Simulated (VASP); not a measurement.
# Ga3As3CO in VASP: further runs

Ga3As3CO is run at these levels: PBE+D3(BJ); tasks: single point.

Everything below comes from runs of VASP 6.6.1. Logs are shortened: lines on timing, memory, paths and dates and some standing lists are left out, and cuts for length are marked.

## (1) The cell of the first run

The cell holds a slab with vacuum, 8 atoms: a = 4.014 Å, b = 5.676 Å, c = 23.335 Å, α = 90.00°, β = 90.00°, γ = 90.00°.

## (2) Single point, PBE+D3(BJ)

File INCAR:

```
ALGO = Normal
DIPOL = 0.5 0.5 0.320
EDIFF = 1E-6
ENCUT = 520
GGA = PE
IDIPOL = 3
ISIF = 2
ISMEAR = 0
IVDW = 12
LASPH = T
LCHARG = F
LDIPOL = T
LREAL = F
LWAVE = F
NBANDS = 42
NELM = 80
PREC = Accurate
SIGMA = 0.05
```

File KPOINTS:

```
k-points
0
Gamma
  7 5 1
```

File POSCAR:

```
Ga3As3CO
1.0
    4.0137031122      0.0000000000      0.0000000000
    0.0000000000      5.6762333766      0.0000000000
    0.0000000000      0.0000000000     23.3352699183
Ga As O C
3 3 1 1
Direct
    0.5000000000      0.5000000000      0.1714143446
    0.0000000000      0.0653835280      0.2680035050
    0.5000000000      0.4894639658      0.3228546360
    0.0000000000      0.2500000000      0.1714143446
    0.5000000000      0.8102208721      0.2504948971
    0.0000000000      0.2887573246      0.3593388869
    0.5000000000      0.7887573246      0.4836142868
    0.5000000000      0.7887573246      0.5328959109
```

Potentials or basis: VASP PAW PBE potentials, release 64 (Ga_d, As, O, C).

Launch:

```console
> cat potpaw_PBE.64/Ga_d/POTCAR potpaw_PBE.64/As/POTCAR potpaw_PBE.64/O/POTCAR potpaw_PBE.64/C/POTCAR > POTCAR
> mpirun -np 1 vasp_std > vasp.out
```

OUTCAR:

```text
EDIFF = 1E-6
   ENCUT = 520
   GGA = PE
   ISIF = 2
   ISMEAR = 0
   IVDW = 12
   LASPH = T
   LREAL = F
   NELM = 80
   PREC = Accurate
 IVDW          = 12

 ion  position               nearest neighbor table
   1  0.500  0.500  0.171-   4 2.46   4 2.46   5 2.55
   2  0.000  0.065  0.268-   6 2.48   4 2.49   5 2.51   5 2.51
   3  0.500  0.489  0.323-   6 2.46   6 2.46   5 2.48
   4  0.000  0.250  0.171-   1 2.46   1 2.46   2 2.49
   5  0.500  0.810  0.250-   3 2.48   2 2.51   2 2.51   1 2.55
   6  0.000  0.289  0.359-   3 2.46   3 2.46   2 2.48
   7  0.500  0.789  0.484-   8 1.15
   8  0.500  0.789  0.533-   7 1.15

  LATTYP: Found a simple orthorhombic cell.
 ALAT       =     4.0137031122
 B/A-ratio  =     1.4142135624
 C/A-ratio  =     5.8139003474

  Lattice vectors:

 A1 = (   4.0137031122,   0.0000000000,   0.0000000000)
 A2 = (   0.0000000000,   5.6762333766,   0.0000000000)
 A3 = (   0.0000000000,   0.0000000000,  23.3352699183)

Analysis of symmetry for initial positions (statically):
=====================================================================
 Subroutine PRICEL returns:
 Original cell was already a primitive cell.

 Routine SETGRP: Setting up the symmetry group for a
 simple orthorhombic supercell.

 Subroutine GETGRP returns: Found  2 space group operations
 (whereof  2 operations were pure point group operations)
 out of a pool of  8 trial point group operations.

The static configuration has the point symmetry C_1h.

Analysis of symmetry for dynamics (positions and initial velocities):
=====================================================================
 Subroutine PRICEL returns:
 Original cell was already a primitive cell.

 Routine SETGRP: Setting up the symmetry group for a
 simple orthorhombic supercell.

 Subroutine GETGRP returns: Found  2 space group operations
 (whereof  2 operations were pure point group operations)
 out of a pool of  8 trial point group operations.

The dynamic configuration has the point symmetry C_1h.

 Subroutine INISYM returns: Found  2 space group operations
 (whereof  2 operations are pure point group operations),
 and found     1 'primitive' translations

----------------------------------------------------------------------------------------

                                     Primitive cell

  volume of cell :     531.6408

  direct lattice vectors                    reciprocal lattice vectors
     4.013703112  0.000000000  0.000000000     0.249146479  0.000000000  0.000000000
     0.000000000  5.676233377  0.000000000     0.000000000  0.176173165  0.000000000
     0.000000000  0.000000000 23.335269918     0.000000000  0.000000000  0.042853586

  length of vectors
     4.013703112  5.676233377 23.335269918     0.249146479  0.176173165  0.042853586

  position of ions in fractional coordinates (direct lattice)
     0.500000000  0.500000000  0.171414345
     0.000000000  0.065383528  0.268003505
     0.500000000  0.489463966  0.322854636
     0.000000000  0.250000000  0.171414345
     0.500000000  0.810220872  0.250494897
     0.000000000  0.288757325  0.359338887
     0.500000000  0.788757325  0.483614287
     0.500000000  0.788757325  0.532895911

  ion indices of the primitive-cell ions
   primitive index   ion index
                 1           1
                 2           2
                 3           3
                 4           4
                 5           5
                 6           6
                 7           7
                 8           8

----------------------------------------------------------------------------------------

 KPOINTS: k-points

Automatic generation of k-mesh.
 Grid dimensions read from file:
 generate k-points for:    7    5    1

 Generating k-lattice:

  Cartesian coordinates                     Fractional coordinates (reciprocal lattice)
     0.035592354  0.000000000  0.000000000     0.142857143  0.000000000  0.000000000
     0.000000000  0.035234633  0.000000000     0.000000000  0.200000000  0.000000000
     0.000000000  0.000000000  0.042853586     0.000000000  0.000000000  1.000000000

  Length of vectors
     0.035592354  0.035234633  0.042853586

  Shift w.r.t. Gamma in fractional coordinates (k-lattice)
     0.000000000  0.000000000  0.000000000

 Subroutine IBZKPT returns following result:
 ===========================================

 Found     12 irreducible k-points:

 Following reciprocal coordinates:
            Coordinates               Weight
  0.000000  0.000000  0.000000      1.000000
  0.142857  0.000000  0.000000      2.000000
  0.285714  0.000000  0.000000      2.000000
  0.428571  0.000000  0.000000      2.000000
  0.000000  0.200000  0.000000      2.000000
  0.142857  0.200000  0.000000      4.000000
  0.285714  0.200000  0.000000      4.000000
  0.428571  0.200000  0.000000      4.000000
  0.000000  0.400000  0.000000      2.000000
  0.142857  0.400000  0.000000      4.000000
  0.285714  0.400000  0.000000      4.000000
  0.428571  0.400000  0.000000      4.000000
   k-points           NKPTS =     12   k-points in BZ     NKDIM =     12   number of bands    NBANDS=     42
   number of dos      NEDOS =    301   number of ions     NIONS =      8
   total plane-waves  NPLWV = 226800
   dimension x,y,z NGX =    30 NGY =   42 NGZ =  180
   dimension x,y,z NGXF=    60 NGYF=   84 NGZF=  360
   ions per type =               3   3   1   1
   NGX,Y,Z   is equivalent  to a cutoff of  12.43, 12.30, 12.82 a.u.
   NGXF,Y,Z  is equivalent  to a cutoff of  24.85, 24.60, 25.65 a.u.
 SYSTEM =  unknown system
   PREC   = accura    normal or accurate (medium, high low for compatibility)
   ISTART =      0    job   : 0-new  1-cont  2-samecut
   ICHARG =      2    charge: 1-file 2-atom 10-const
   ISPIN  =      1    spin polarized calculation?
   LNONCOLLINEAR =      F non collinear calculations
   LSORBIT =      F    spin-orbit coupling
   LASPH  =      T    aspherical Exc in radial PAW
   ENCUT  =  520.0 eV  38.22 Ry    6.18 a.u.   7.46 10.55 43.39*2*pi/ulx,y,z
   NELM   =     80;   NELMIN=  2; NELMDL= -5     # of ELM steps
   EDIFF  = 0.1E-05   stopping-criterion for ELM
   LREAL  =      F    real-space projection
   EDIFFG = 0.1E-04   stopping-criterion for IOM
   NSW    =      0    number of steps for IOM
   IBRION =     -1    ionic relax: 0-MD 1-quasi-New 2-CG
   NFREE  =      0    steps in history (QN), initial steepest desc. (CG)
   ISIF   =      2    stress and relaxation
   ISYM   =      2    0-nonsym 1-usesym 2-fastsym
   POTIM  = 0.5000    time-step for ionic-motion
   TEBEG  =    0.0;   TEEND  =   0.0 temperature during run
   PSTRESS=    0.0 pullay stress
   NELECT =      64.0000    total number of electrons
   NUPDOWN=      -1.0000    fix difference up-down
   EMIN   =  10.00;   EMAX   =-10.00  energy-range for DOS
   EFERMI =   0.00;   METHOD = LEGACY
   ISMEAR =     0;   SIGMA  =   0.05  broadening in eV -4-tet -1-fermi 0-gaus
   EFERMI_NEDOS =   21; number of points for ismear=-14 and -15
   IALGO  =     38    algorithm
   IMIX   =      4    mixing-type and parameters
     AMIX     =   0.40;   BMIX     =  1.00
     AMIX_MAG =   1.60;   BMIX_MAG =  1.00
  volume/ion in A,a.u.               =      66.46       448.46
  Fermi-wavevector in a.u.,A,eV,Ry     =   0.808342  1.527546  8.890285  0.653418
  Thomas-Fermi vector in A             =   1.917130
   LORBIT       =      0    0 simple, 1 ext, 2 COOP (PROOUT), +10 PAW based schemes
   GGA     = PE    functional components
   LHFCALC =     F    Hartree Fock is set to
   AEXX    =    0.0000 exact exchange contribution
   IVDW    =    12    specifies the selected vdW correction
   LEPSILON=     F    determine dielectric tensor
   LRPA    =     F    only Hartree local field effects (RPA)
 non-spin polarized calculation
 Gauss-broadening in eV      SIGMA  =   0.05
  energy-cutoff  :      520.00
  volume of cell :      531.64
 maximum number of plane-waves:     14367
 NGX is ok and might be reduce to    30

 dipolmoment           0.000000      0.000000     -0.002184 electrons x Angstroem

 number of electron      64.0000019 magnetization

 dipolmoment           0.000000      0.000000      0.058836 electrons x Angstroem

 Free energy of the ion-electron system (eV)
  ---------------------------------------------------
  ext. energy  EPLUGINS =         0.00000000
  ---------------------------------------------------
  free energy    TOTEN  =       -37.55970360 eV

  energy without entropy =      -37.55970360  energy(sigma->0) =      -37.55970360

 E-fermi :  -2.0968     XC(G=0):  -3.7975

 val. band max:       -2.2972450255   @ k =   0.0000   0.0000   0.0000
 cond. band min:      -1.8927210147   @ k =   0.4286   0.0000   0.0000
 fundamental gap:      0.4045240108
 Fermi energy:        -2.0968034150

 k-point     1 :       0.0000    0.0000    0.0000
  band No.  band energies     occupation
      1     -26.7389      2.00000
      2     -17.2751      2.00000
      3     -17.2180      2.00000
      4     -17.2021      2.00000
      5     -17.1769      2.00000
      6     -17.1533      2.00000
[... 34 lines left out ...]
     41       2.1187      0.00000
     42       2.2409      0.00000

 k-point     2 :       0.1429    0.0000    0.0000
  band No.  band energies     occupation
      1     -26.7373      2.00000
      2     -17.2720      2.00000
      3     -17.2150      2.00000
      4     -17.2015      2.00000
      5     -17.1763      2.00000
      6     -17.1560      2.00000
[... 439 lines left out ...]
     41       2.6507      0.00000
     42       3.1554      0.00000

 k-point    12 :       0.4286    0.4000    0.0000
  band No.  band energies     occupation
      1     -26.7304      2.00000
      2     -17.2566      2.00000
      3     -17.2015      2.00000
      4     -17.1968      2.00000
      5     -17.1782      2.00000
      6     -17.1713      2.00000
[... 34 lines left out ...]
     41       2.7153      0.00000
     42       3.0231      0.00000

------------------------ aborting loop because EDIFF is reached ----------------------------------------

 vacuum level on the upper side and lower side of the slab       (xc-potential included)         0.081        -0.369

 Edisp (eV)   -1.26844

 E8    (eV) :    -0.5739

  FORCE on cell =-STRESS in cart. coord.  units (eV):
  Direction    XX          YY          ZZ          XY          YZ          ZX
  --------------------------------------------------------------------------------------
  -------------------------------------------------------------------------------------
  Total      -2.08923    -2.66738    -0.97410     0.00000    -0.04768     0.00000
  in kB      -6.29620    -8.03854    -2.93560     0.00000    -0.14370     0.00000
  external pressure =       -5.76 kB  Pullay stress =        0.00 kB

 VOLUME and BASIS-vectors are now :
 -----------------------------------------------------------------------------
  energy-cutoff  :      520.00
  volume of cell :      531.64
      direct lattice vectors                 reciprocal lattice vectors
     4.013703112  0.000000000  0.000000000     0.249146479  0.000000000  0.000000000
     0.000000000  5.676233377  0.000000000     0.000000000  0.176173165  0.000000000
     0.000000000  0.000000000 23.335269918     0.000000000  0.000000000  0.042853586

 POSITION                                       TOTAL-FORCE (eV/Angst)
 -----------------------------------------------------------------------------------
      2.00685      2.83812      4.00000         0.000000     -0.308756      1.032399
      0.00000      0.37113      6.25393         0.000000     -0.011169      0.022440
      2.00685      2.77831      7.53390         0.000000      0.012898      0.025443
      0.00000      1.41906      4.00000         0.000000      0.315063     -1.060341
      2.00685      4.59900      5.84537         0.000000      0.009301     -0.013755
      0.00000      1.63905      8.38527         0.000000     -0.012638      0.049206
      2.00685      4.47717     11.28527         0.000000     -0.009136      0.677795
      2.00685      4.47717     12.43527         0.000000      0.004437     -0.733187
 -----------------------------------------------------------------------------------
    total drift:                                0.000000     -0.000879     -0.001898

  FREE ENERGIE OF THE ION-ELECTRON SYSTEM (eV)
  ---------------------------------------------------
  free  energy   TOTEN  =       -38.8281408148 eV

  energy  without entropy=      -38.8281408146  energy(sigma->0) =      -38.82814081

 vacuum level on the upper side and lower side of the slab         2.706         2.237
```

It took 6.8 min on 1 thread of Intel Xeon (Emerald Rapids), shared host; peak memory 0.66 GiB.

What came out:

```
Free energy                : -38.8281 eV
Largest force              : 1.106 eV/Å
Band gap on the k mesh     : 0.40 eV (least direct gap 0.76 eV)
Dispersion energy per atom : -0.159 eV
```

Forces on the atoms (eV/Å):
```
Ga   0.000 -0.309  1.032
Ga   0.000 -0.011  0.022
Ga   0.000  0.013  0.025
As   0.000  0.315 -1.060
As   0.000  0.009 -0.014
As   0.000 -0.013  0.049
O    0.000 -0.009  0.678
C    0.000  0.004 -0.733
```

Levels at points of the mesh, in eV from the valence-band top:
```tsv
k point	band 28	band 29	band 30	band 31	band 32	band 33	band 34	band 35	band 36	band 37
(0.00, 0.00, 0.00)	-1.98	-1.32	-0.89	-0.85	0.00	0.76	1.61	2.32	2.52	2.89
```

[end of part 1 of 2]
